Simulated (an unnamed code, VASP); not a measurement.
## HfO2: VASP beside the unnamed code

```
Hf O
1.0
     4.81353    0.00000    0.00000
     0.00000    4.81353    0.00000
     0.00000    0.00000    3.20542
Hf O
2 4
Direct
  0.00000 0.00000 0.00000
  0.50000 0.50000 0.50000
  0.19496 0.80504 0.50000
  0.30504 0.30504 0.00000
  0.69496 0.69496 0.00000
  0.80504 0.19496 0.50000
```

Alike in both runs: task relaxation of cell and atoms; functional PBE; k mesh 4 × 4 × 6; occupations gaussian, width 0.1 eV; no spin polarisation.

```csv
,VASP,unnamed code
version,VASP 6.6.1,unnamed code
potentials or method,"VASP PAW PBE potentials, release 64 (Hf_pv, O)","scalar-relativistic, plane waves, PAW"
plane-wave cutoff (eV),600,420
valence electrons in the cell,44,76
```

```csv
,VASP,unnamed code,unnamed code less VASP
"gap on the k mesh at the Fermi level, each at its own relaxed structure (eV)",3.90,3.90,0.000
relaxed volume (Å³/atom),12.67,12.84,+0.160
relaxed length of the cell vector where the two differ most in proportion (Å),3.224,3.239,+0.0150
```

VASP's potentials hold 44 valence electrons a cell and the unnamed code's 76, so a difference there can come from the potentials and not from the codes.

Spin-orbit coupling is off throughout.

Time and hardware:

|  | VASP | unnamed code |
| --- | --- | --- |
| wall time | not given | 25 s |
| run on | 1 core | 1 thread |
| processor | AMD EPYC 9R45 (Zen 5) | Arm Neoverse V1 |
| launch command | `mpirun -np 1 vasp_std > vasp.out` | `dft run input.yaml --threads 1 --pin off --max-ram 2560MiB --backend cpu --events-out ev --progress --plain --runs-dir out` |

Each run was timed once on a shared host, so it is rough. The unnamed code's time covers its whole relaxation, of 4 steps. The unnamed code was a development build. These times show the scale of the cost.
